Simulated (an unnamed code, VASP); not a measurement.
W in VASP and in the unnamed code

The input INCAR:

```
PREC     = Accurate       # precision mode
ENCUT    = 500            # plane-wave cutoff, eV
EDIFF    = 1E-6           # SCF threshold, eV
ISMEAR   = 0              # smearing method
SIGMA    = 0.15           # smearing width, eV
LREAL    = False          # projectors in reciprocal space
LASPH    = True           # aspherical terms in the spheres
NELM     = 120            # most SCF steps
ALGO     = Normal         # electronic algorithm
ISIF     = 2              # what is computed and relaxed
LWAVE    = False          # write WAVECAR
LCHARG   = True           # write CHGCAR
GGA      = PE             # functional
LELF     = True           # ELF
LVHAR    = True         
NBANDS   = 13             # bands
GGA_COMPAT= False
```

File KPOINTS:

```
Automatic mesh
0
Gamma
  26 26 26
```

The input POSCAR:

```
W
1.0
   -1.5917793224      1.6057073915      1.6057073915
    1.5917793224     -1.5778512533      1.5778512533
    1.5917793224      1.5778512533     -1.5778512533
W
1
Direct
    0.0000000000      0.0000000000      0.0000000000
```

Input for the unnamed code:

```yaml
crystal:
  lattice:
    - [-1.5917793224, 1.6057073915, 1.6057073915]
    - [1.5917793224, -1.5778512533, 1.5778512533]
    - [1.5917793224, 1.5778512533, -1.5778512533]
  atoms:
    - { symbol: W, position: [0.0, 0.0, 0.0] }
basis:
  ecutwfc: 420
kpoints:
  mp_grid: { grid: [26, 26, 26] }
hamiltonian:
  xc: pbe
scf:
  occupations: { method: gaussian, width: 0.15 }
output:
  forces: true
  stress: true
  eigenvalues: true
  write_density: true
  write_potential: true
  elf: true
  volumetric_format: npy
```

Change from the starting cell: strain +0.0175 x Voigt [0, 0, 0, 1, 0, 0], atoms carried along.

Alike in both runs: task single point; functional PBE; k mesh 26 × 26 × 26; occupations gaussian, width 0.15 eV; no spin polarisation.

|  | VASP | unnamed code |
| --- | --- | --- |
| version | VASP 6.6.1 | unnamed code |
| potentials or method | VASP PAW PBE potentials, release 64 (W_sv) | scalar-relativistic, plane waves, PAW |
| plane-wave cutoff (eV) | 500 | 420 |
| valence electrons in the cell | 14 | 14 |

```csv
,VASP,unnamed code,unnamed code less VASP
gap on the k mesh at the Fermi level (eV),none,none,-
pressure (GPa),0.6,0.1,-0.49
"traceless stress, the component that is largest in VASP (GPa)",-2.54,-2.50,+0.033
```

A gap of «none» marks a metal or a gap that the smearing closes. With one functional, cell and mesh, what is left measures potentials, basis and numerics.

Spin-orbit coupling is off throughout.

Run times:

|  | VASP | unnamed code |
| --- | --- | --- |
| wall time | not given | 25 s |
| run on | 1 core | 1 thread |
| processor | AMD EPYC 9R45 (Zen 5) | Arm Neoverse V2 |
| launch command | `mpirun -np 1 vasp_std > vasp.out` | `dft run input.yaml --threads 1 --pin off --max-ram 2560MiB --backend cpu --events-out ev --progress --plain --runs-dir out` |

Each time is that of a single run on a host shared with other jobs, which can slow it. A run may also have computed things that aren't shown. The unnamed code was a development build.
